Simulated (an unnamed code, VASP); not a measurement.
# CaSe in VASP and in the unnamed code

```
Ca Se
1.0
     4.02944    0.00000    0.00000
     0.00000    4.02944    0.00000
     0.00000    0.00000   23.80000
Ca Se
1 1
Direct
  0.00000 0.00000 0.29412
  0.50000 0.50000 0.29412
```

Change from the starting cell: species swapped into a sheet of the NaI type.

Alike in both runs: functional PBE; k mesh 8 × 8 × 1; occupations gaussian, width 0.02 eV; no spin polarisation.

The unnamed code relaxed the structure, and its values are those at the end. VASP's run is a single point on that final structure, the one shown.

|  | VASP | unnamed code |
| --- | --- | --- |
| version | VASP 6.6.1 | unnamed code |
| potentials or method | VASP PAW PBE potentials, release 64 (Ca_sv, Se) | scalar-relativistic, plane waves, PAW |
| plane-wave cutoff (eV) | 400 | 420 |
| valence electrons in the cell | 16 | 26 |

|  | VASP | unnamed code | unnamed code less VASP |
| --- | --- | --- | --- |
| gap on the k mesh at the Fermi level (eV) | 2.49 | 2.50 | +0.010 |
| least direct gap on the mesh (eV) | 2.49 | 2.50 | +0.010 |

VASP's potentials hold 16 valence electrons a cell and the unnamed code's 26, so a difference there can come from the potentials and not from the codes.

Time and hardware:

- unnamed code: 22 s of wall time on 1 thread of an Arm Neoverse V1, started by `dft run input.yaml --threads 1 --pin off --max-ram 2048MiB --backend cpu --events-out ev --progress --plain --runs-dir out`.

Each run was timed once on a host shared with other jobs, which can slow it. The unnamed code's time covers its whole relaxation, of 3 steps. The unnamed code was a development build.
